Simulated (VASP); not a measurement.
# Ir (P6_3/mmc) in VASP: notebook

The runs below take Ir through single point, with PBE.

All numbers are computed with VASP 6.6.1; they aren't measurements. Logs are shortened: lines on timing, memory, paths and dates and some standing lists are left out, and cuts for length are marked.

**1. The cell of the first run**

Symmetry: P6_3/mmc, No. 194, hexagonal system. The conventional cell has a = 2.964 Å, b = 2.964 Å, c = 3.845 Å, α = 90.00°, β = 90.00°, γ = 120.00°. Within 3.4 Å of Ir (site symmetry -6m2) lie 12 Ir at 2.57 to 2.96 Å.

This isn't the form of Ir at room conditions, which is fcc.

**2. Single point, PBE**

File INCAR:

```
ALGO = Fast ; EDIFF = 1E-7
ENCUT = 520 ; GGA = PE
ISIF = 2 ; ISMEAR = 0
LASPH = True ; LCHARG = True
LELF = True ; LREAL = False
LVHAR = True ; LWAVE = False
NBANDS = 16 ; NELM = 80
PREC = Accurate ; SIGMA = 0.15
```

File KPOINTS:

```
k-points
0
Gamma
  24 24 12
```

File POSCAR:

```
Ir
1.0
    2.9638319907      0.0000000000      0.0000000000
   -1.4819159954      2.5667537965      0.0000000000
    0.0000000000      0.0000000000      3.8454849492
Ir
2
Direct
    0.6666666667      0.3333333333      0.7500000000
    0.3333333333      0.6666666667      0.2500000000
```

Potentials or basis: VASP PAW PBE potentials, release 64 (Ir).

Run with:

```console
> cat potpaw_PBE.64/Ir/POTCAR > POTCAR
> mpirun -np 1 vasp_std > vasp.out
```

OUTCAR:

```text
EDIFF = 1E-7
   ENCUT = 520
   GGA = PE
   ISIF = 2
   ISMEAR = 0
   LASPH = True
   LREAL = False
   NELM = 80
   PREC = Accurate

 ion  position               nearest neighbor table
   1  0.667  0.333  0.750-   2 2.57   2 2.57   2 2.57   2 2.57   2 2.57   2 2.57
   2  0.333  0.667  0.250-   1 2.57   1 2.57   1 2.57   1 2.57   1 2.57   1 2.57

  LATTYP: Found a hexagonal cell.
 ALAT       =     2.9638319907
 C/A-ratio  =     1.2974706263

  Lattice vectors:

 A1 = (   2.9638319907,   0.0000000000,   0.0000000000)
 A2 = (  -1.4819159954,   2.5667537965,   0.0000000000)
 A3 = (   0.0000000000,   0.0000000000,   3.8454849492)

Analysis of symmetry for initial positions (statically):
=====================================================================
 Subroutine PRICEL returns:
 Original cell was already a primitive cell.

 Routine SETGRP: Setting up the symmetry group for a
 hexagonal supercell.

 Subroutine GETGRP returns: Found 24 space group operations
 (whereof 12 operations were pure point group operations)
 out of a pool of 24 trial point group operations.

The static configuration has the point symmetry D_3d.
 The point group associated with its full space group is D_6h.

Analysis of symmetry for dynamics (positions and initial velocities):
=====================================================================
 Subroutine PRICEL returns:
 Original cell was already a primitive cell.

 Routine SETGRP: Setting up the symmetry group for a
 hexagonal supercell.

 Subroutine GETGRP returns: Found 24 space group operations
 (whereof 12 operations were pure point group operations)
 out of a pool of 24 trial point group operations.

The dynamic configuration has the point symmetry D_3d.
 The point group associated with its full space group is D_6h.

 Subroutine INISYM returns: Found 24 space group operations
 (whereof 12 operations are pure point group operations),
 and found     1 'primitive' translations

----------------------------------------------------------------------------------------

                                     Primitive cell

  volume of cell :      29.2542

  direct lattice vectors                    reciprocal lattice vectors
     2.963831991  0.000000000  0.000000000     0.337401041  0.194798582  0.000000000
    -1.481915995  2.566753797  0.000000000     0.000000000  0.389597164  0.000000000
     0.000000000  0.000000000  3.845484949     0.000000000  0.000000000  0.260045225

  length of vectors
     2.963831991  2.963831991  3.845484949     0.389597164  0.389597164  0.260045225

  position of ions in fractional coordinates (direct lattice)
     0.666666667  0.333333333  0.750000000
     0.333333333  0.666666667  0.250000000

  ion indices of the primitive-cell ions
   primitive index   ion index
                 1           1
                 2           2

----------------------------------------------------------------------------------------

 KPOINTS: k-points

Automatic generation of k-mesh.
 Grid dimensions read from file:
 generate k-points for:   24   24   12

 Generating k-lattice:

  Cartesian coordinates                     Fractional coordinates (reciprocal lattice)
     0.014058377  0.008116608  0.000000000     0.041666667  0.000000000  0.000000000
     0.000000000  0.016233215  0.000000000     0.000000000  0.041666667  0.000000000
     0.000000000  0.000000000  0.021670435     0.000000000  0.000000000  0.083333333

  Length of vectors
     0.016233215  0.016233215  0.021670435

  Shift w.r.t. Gamma in fractional coordinates (k-lattice)
     0.000000000  0.000000000  0.000000000

 Subroutine IBZKPT returns following result:
 ===========================================

 Found    427 irreducible k-points:

 Following reciprocal coordinates:
            Coordinates               Weight
  0.000000  0.000000  0.000000      1.000000
  0.041667  0.000000  0.000000      6.000000
  0.083333  0.000000  0.000000      6.000000
  0.125000  0.000000  0.000000      6.000000
  0.166667  0.000000  0.000000      6.000000
  0.208333  0.000000  0.000000      6.000000
[... 16 lines left out ...]
  0.416667  0.041667  0.000000     12.000000
  0.458333  0.041667  0.000000     12.000000
 [... further k-points ...]
   k-points           NKPTS =    427   k-points in BZ     NKDIM =    427   number of bands    NBANDS=     16
   number of dos      NEDOS =    301   number of ions     NIONS =      2
   total plane-waves  NPLWV =  17280
   dimension x,y,z NGX =    24 NGY =   24 NGZ =   30
   dimension x,y,z NGXF=    48 NGYF=   48 NGZF=   60
   ions per type =               2
   NGX,Y,Z   is equivalent  to a cutoff of  13.46, 13.46, 12.97 a.u.
   NGXF,Y,Z  is equivalent  to a cutoff of  26.92, 26.92, 25.94 a.u.
 SYSTEM =  unknown system
   PREC   = accura    normal or accurate (medium, high low for compatibility)
   ISTART =      0    job   : 0-new  1-cont  2-samecut
   ICHARG =      2    charge: 1-file 2-atom 10-const
   ISPIN  =      1    spin polarized calculation?
   LNONCOLLINEAR =      F non collinear calculations
   LSORBIT =      F    spin-orbit coupling
   LASPH  =      T    aspherical Exc in radial PAW
   ENCUT  =  520.0 eV  38.22 Ry    6.18 a.u.   5.51  5.51  7.15*2*pi/ulx,y,z
   NELM   =     80;   NELMIN=  2; NELMDL= -5     # of ELM steps
   EDIFF  = 0.1E-06   stopping-criterion for ELM
   LREAL  =      F    real-space projection
   EDIFFG = 0.1E-05   stopping-criterion for IOM
   NSW    =      0    number of steps for IOM
   IBRION =     -1    ionic relax: 0-MD 1-quasi-New 2-CG
   NFREE  =      0    steps in history (QN), initial steepest desc. (CG)
   ISIF   =      2    stress and relaxation
   ISYM   =      2    0-nonsym 1-usesym 2-fastsym
   POTIM  = 0.5000    time-step for ionic-motion
   TEBEG  =    0.0;   TEEND  =   0.0 temperature during run
   PSTRESS=    0.0 pullay stress
   NELECT =      18.0000    total number of electrons
   NUPDOWN=      -1.0000    fix difference up-down
   EMIN   =  10.00;   EMAX   =-10.00  energy-range for DOS
   EFERMI =   0.00;   METHOD = LEGACY
   ISMEAR =     0;   SIGMA  =   0.15  broadening in eV -4-tet -1-fermi 0-gaus
   EFERMI_NEDOS =   21; number of points for ismear=-14 and -15
   IALGO  =     68    algorithm
   IMIX   =      4    mixing-type and parameters
     AMIX     =   0.40;   BMIX     =  1.00
     AMIX_MAG =   1.60;   BMIX_MAG =  1.00
  volume/ion in A,a.u.               =      14.63        98.71
  Fermi-wavevector in a.u.,A,eV,Ry     =   1.392417  2.631287 26.379323  1.938826
  Thomas-Fermi vector in A             =   2.516162
   LORBIT       =      0    0 simple, 1 ext, 2 COOP (PROOUT), +10 PAW based schemes
   GGA     = PE    functional components
   LHFCALC =     F    Hartree Fock is set to
   AEXX    =    0.0000 exact exchange contribution
   IVDW    =     0    specifies the selected vdW correction
   LEPSILON=     F    determine dielectric tensor
   LRPA    =     F    only Hartree local field effects (RPA)
 non-spin polarized calculation
 RMM-DIIS sequential band-by-band and
 Gauss-broadening in eV      SIGMA  =   0.15
  energy-cutoff  :      520.00
  volume of cell :       29.25
 maximum number of plane-waves:       824
 NGX is ok and might be reduce to    24

 number of electron      18.0000000 magnetization

 Free energy of the ion-electron system (eV)
  ---------------------------------------------------
  ext. energy  EPLUGINS =         0.00000000
  ---------------------------------------------------
  free energy    TOTEN  =       -16.75113427 eV

  energy without entropy =      -16.71346756  energy(sigma->0) =      -16.73230092

 E-fermi :   9.9044     XC(G=0): -13.7410

 val. band max:        9.9017158539   @ k =   0.3333   0.0000   0.5000
 cond. band min:       9.9050638561   @ k =   0.2500   0.1250   0.3333
 fundamental gap:      0.0033480022
 Fermi energy:         9.9044365457

 k-point     1 :       0.0000    0.0000    0.0000
  band No.  band energies     occupation
      1      -0.8977      2.00000
      2       2.2212      2.00000
      3       6.0192      2.00000
      4       6.0192      2.00000
      5       6.0293      2.00000
      6       6.0293      2.00000
[... 8 lines left out ...]
     15      28.6301      0.00000
     16      28.6527      0.00000

 k-point     2 :       0.0417    0.0000    0.0000
  band No.  band energies     occupation
      1      -0.8422      2.00000
      2       2.2559      2.00000
      3       5.9391      2.00000
      4       5.9941      2.00000
      5       6.0017      2.00000
      6       6.0619      2.00000
[... 8 lines left out ...]
     15      28.1346      0.00000
     16      28.2947      0.00000

 k-point     3 :       0.0833    0.0000    0.0000
  band No.  band energies     occupation
      1      -0.6776      2.00000
      2       2.3557      2.00000
      3       5.7312      2.00000
      4       5.8943      2.00000
      5       5.9144      2.00000
      6       6.1890      2.00000
[... 8 lines left out ...]
     15      27.1317      0.00000
     16      27.4850      0.00000

 k-point     4 :       0.1250    0.0000    0.0000
  band No.  band energies     occupation
      1      -0.4096      2.00000
      2       2.5068      2.00000
      3       5.4596      2.00000
      4       5.7454      2.00000
      5       5.7572      2.00000
      6       6.3968      2.00000
[... 8 lines left out ...]
     15      26.1023      0.00000
     16      26.4606      0.00000
[... 324 lines left out ...]
 k-point    22 :       0.3750    0.0417    0.0000
  band No.  band energies     occupation
      1       2.3650      2.00000
      2       2.7632      2.00000
      3       3.8368      2.00000
      4       4.7474      2.00000
      5       5.3559      2.00000
      6       7.7393      2.00000
[... 8 lines left out ...]
     15      21.2517      0.00000
     16      24.4393      0.00000

 k-point    23 :       0.4167    0.0417    0.0000
  band No.  band energies     occupation
      1       2.5506      2.00000
      2       2.6873      2.00000
      3       3.6879      2.00000
      4       4.6728      2.00000
      5       5.6553      2.00000
      6       7.7326      2.00000
[... 8 lines left out ...]
     15      22.0412      0.00000
     16      23.7014      0.00000

 k-point    24 :       0.4583    0.0417    0.0000
  band No.  band energies     occupation
      1       2.6106      2.00000
      2       2.6708      2.00000
      3       3.6120      2.00000
      4       4.6350      2.00000
      5       5.8489      2.00000
      6       7.7308      2.00000
[... 8 lines left out ...]
     15      22.5110      0.00000
     16      23.3157      0.00000

 [... further k-points ...]

------------------------ aborting loop because EDIFF is reached ----------------------------------------

  FORCE on cell =-STRESS in cart. coord.  units (eV):
  Direction    XX          YY          ZZ          XY          YZ          ZX
  --------------------------------------------------------------------------------------
  -------------------------------------------------------------------------------------
  Total       -0.0487849     -0.0487849      9.2017563      0.0000000      0.0000000      0.0000000
  in kB       -2.6718201     -2.6718201    503.9557427      0.0000000      0.0000000      0.0000000
  external PRESSURE =     166.2040342 kB  Pullay stress =       0.0000000 kB

 VOLUME and BASIS-vectors are now :
 -----------------------------------------------------------------------------
  energy-cutoff  :      520.00
  volume of cell :       29.25
      direct lattice vectors                 reciprocal lattice vectors
     2.963831991  0.000000000  0.000000000     0.337401041  0.194798582  0.000000000
    -1.481915995  2.566753797  0.000000000     0.000000000  0.389597164  0.000000000
     0.000000000  0.000000000  3.845484949     0.000000000  0.000000000  0.260045225

 POSITION                                       TOTAL-FORCE (eV/Angst)
 -----------------------------------------------------------------------------------
      1.48192      0.85558      2.88411         0.000000     -0.000000      0.000000
     -0.00000      1.71117      0.96137        -0.000000      0.000000      0.000000
 -----------------------------------------------------------------------------------
    total drift:                                0.000000     -0.000000      0.000000

  FREE ENERGIE OF THE ION-ELECTRON SYSTEM (eV)
  ---------------------------------------------------
  free  energy   TOTEN  =       -16.7511342732 eV

  energy  without entropy=      -16.7134675601  energy(sigma->0) =      -16.73230092
```

Wall time 2 min (1 thread of Intel Xeon 6975P-C (Granite Rapids), shared host); peak memory 0.29 GiB.

Results:

```yaml
Free_energy: -16.7511 eV
Pressure: 16.6 GPa
Band_gap_on_the_k_mesh: zero (bands 9 and 10 overlap by 1.81 eV)
```

Stress tensor (GPa, compression positive):
```
-0.27  0.00  0.00
 0.00 -0.27  0.00
 0.00  0.00 50.40
```

Caveat: the stress differs along the axes, from -0 to 50 GPa; spin-orbit coupling is left out, which moves the levels of the heavy elements.

**3. Single point, PBE**

File INCAR:

```
SYSTEM = Ir
ALGO = Fast
EDIFF = 1E-6
ENCUT = 520
GGA = PE
ISIF = 2
ISMEAR = 0
LASPH = .TRUE.
LCHARG = .FALSE.
LREAL = .FALSE.
LWAVE = .FALSE.
NBANDS = 16
NELM = 60
PREC = Accurate
SIGMA = 0.15
```

File KPOINTS:

```
k-points
0
G
  24 24 12
  0 0 0
```

File POSCAR:

```
Ir
1.0
    2.5209784096      0.0000000000      0.0000000000
   -1.2604892048      2.1832313451      0.0000000000
    0.0000000000      0.0000000000      5.3152050834
Ir
2
Direct
    0.6666666667      0.3333333333      0.7500000000
    0.3333333333      0.6666666667      0.2500000000
```

Potentials or basis: VASP PAW PBE potentials, release 64 (Ir).

Run with:

```console
> cat potpaw_PBE.64/Ir/POTCAR > POTCAR
> mpirun -np 1 vasp_std > vasp.out
```

OUTCAR:

```text
SYSTEM = Ir
   EDIFF = 1E-6
   ENCUT = 520
   GGA = PE
   ISIF = 2
   ISMEAR = 0
   LASPH = .TRUE.
   LREAL = .FALSE.
   NELM = 60
   PREC = Accurate

 ion  position               nearest neighbor table
   1  0.667  0.333  0.750-   2 3.03   2 3.03   2 3.03   2 3.03   2 3.03   2 3.03
   2  0.333  0.667  0.250-   1 3.03   1 3.03   1 3.03   1 3.03   1 3.03   1 3.03

  LATTYP: Found a hexagonal cell.
 ALAT       =     2.5209784096
 C/A-ratio  =     2.1083897677

  Lattice vectors:

 A1 = (   2.5209784096,   0.0000000000,   0.0000000000)
 A2 = (  -1.2604892048,   2.1832313451,   0.0000000000)
 A3 = (   0.0000000000,   0.0000000000,   5.3152050834)

Analysis of symmetry for initial positions (statically):
=====================================================================
 Subroutine PRICEL returns:
 Original cell was already a primitive cell.

 Routine SETGRP: Setting up the symmetry group for a
 hexagonal supercell.

 Subroutine GETGRP returns: Found 24 space group operations
 (whereof 12 operations were pure point group operations)
 out of a pool of 24 trial point group operations.

The static configuration has the point symmetry D_3d.
[... 165 lines left out ...]
 E-fermi :   9.6901     XC(G=0): -13.7006

 val. band max:        9.6872543742   @ k =   0.2917   0.0417   0.2500
 cond. band min:       9.6912948164   @ k =   0.4167   0.1667   0.0833
 fundamental gap:      0.0040404423
 Fermi energy:         9.6900721319

 k-point     1 :       0.0000    0.0000    0.0000
  band No.  band energies     occupation
      1      -0.9735      2.00000
      2       0.9303      2.00000
      3       4.0404      2.00000
      4       6.1348      2.00000
      5       6.1348      2.00000
      6       6.3165      2.00000
[... 433 lines left out ...]
      3       3.2185      2.00000
      4       5.1120      2.00000
      5       6.6119      2.00000
      6       7.8306      2.00000
[... 8 lines left out ...]
     15      21.5520      0.00000
     16      22.4688      0.00000

 [... further k-points ...]

------------------------ aborting loop because EDIFF is reached ----------------------------------------

  FORCE on cell =-STRESS in cart. coord.  units (eV):
  Direction    XX          YY          ZZ          XY          YZ          ZX
  --------------------------------------------------------------------------------------
  -------------------------------------------------------------------------------------
  Total       11.5146849     11.5146849     -6.0586101      0.0000000      0.0000000      0.0000000
  in kB      630.6287003    630.6287003   -331.8139758      0.0000000      0.0000000      0.0000000
  external PRESSURE =     309.8144749 kB  Pullay stress =       0.0000000 kB

 VOLUME and BASIS-vectors are now :
 -----------------------------------------------------------------------------
  energy-cutoff  :      520.00
  volume of cell :       29.25
      direct lattice vectors                 reciprocal lattice vectors
     2.520978410  0.000000000  0.000000000     0.396671386  0.229018332  0.000000000
    -1.260489205  2.183231345  0.000000000     0.000000000  0.458036663  0.000000000
     0.000000000  0.000000000  5.315205083     0.000000000  0.000000000  0.188139495

 POSITION                                       TOTAL-FORCE (eV/Angst)
 -----------------------------------------------------------------------------------
      1.26049      0.72774      3.98640        -0.000000      0.000000      0.000000
     -0.00000      1.45549      1.32880         0.000000     -0.000000      0.000000
 -----------------------------------------------------------------------------------
    total drift:                               -0.000000      0.000000     -0.000000

  FREE ENERGIE OF THE ION-ELECTRON SYSTEM (eV)
  ---------------------------------------------------
  free  energy   TOTEN  =       -16.0310083454 eV

  energy  without entropy=      -16.0012820390  energy(sigma->0) =      -16.01614519
```

OSZICAR:

```text
N       E                     dE             d eps       ncg     rms          rms(c)
DAV:   1     0.143930487778E+03    0.14393E+03   -0.84767E+03 13664   0.113E+03
DAV:   2    -0.132183315090E+02   -0.15715E+03   -0.14241E+03 13688   0.308E+02
DAV:   3    -0.169266965396E+02   -0.37084E+01   -0.36587E+01 18936   0.562E+01
DAV:   4    -0.169673861966E+02   -0.40690E-01   -0.40682E-01 15640   0.501E+00
DAV:   5    -0.169685359550E+02   -0.11498E-02   -0.11497E-02 18944   0.885E-01    0.231E+01
RMM:   6    -0.161877374381E+02    0.78080E+00   -0.82253E-01 13777   0.995E+00    0.102E+01
RMM:   7    -0.160378536532E+02    0.14988E+00   -0.46719E-01 14340   0.526E+00    0.236E+00
RMM:   8    -0.160299719316E+02    0.78817E-02   -0.67214E-02 14873   0.341E+00    0.274E-01
RMM:   9    -0.160312608478E+02   -0.12889E-02   -0.12305E-02 16483   0.735E-01    0.338E-01
RMM:  10    -0.160310223004E+02    0.23855E-03   -0.26999E-03 15144   0.667E-01    0.337E-01
RMM:  11    -0.160310053181E+02    0.16982E-04   -0.68360E-04 15250   0.172E-01    0.594E-02
RMM:  12    -0.160310216834E+02   -0.16365E-04   -0.88616E-05 15611   0.932E-02    0.434E-02
RMM:  13    -0.160310222878E+02   -0.60443E-06   -0.42908E-05 19430   0.435E-02    0.393E-02
RMM:  14    -0.160310192901E+02    0.29977E-05   -0.12480E-06  9523   0.102E-02    0.353E-02
RMM:  15    -0.160310085770E+02    0.10713E-04   -0.19439E-05 16095   0.465E-02    0.894E-03
RMM:  16    -0.160310083454E+02    0.23162E-06   -0.10918E-06  8413   0.798E-03
   1 F= -.16031008E+02 E0= -.16016145E+02  d E =-.297263E-01
```

Wall time 1.9 min (1 thread of Intel Xeon 6975P-C (Granite Rapids), shared host); peak memory 0.28 GiB.

Results:

| Quantity | Value |
| --- | --- |
| Free energy | -16.0310 eV |
| Pressure | 31.0 GPa |
| Band gap on the k mesh | zero (bands 9 and 10 overlap by 3.58 eV) |

Stress tensor (GPa, compression positive):
```
 63.06   0.00   0.00
  0.00  63.06   0.00
  0.00   0.00 -33.18
```

Caveat: the stress differs along the axes, from -33 to 63 GPa; spin-orbit coupling is left out, which moves the levels of the heavy elements.
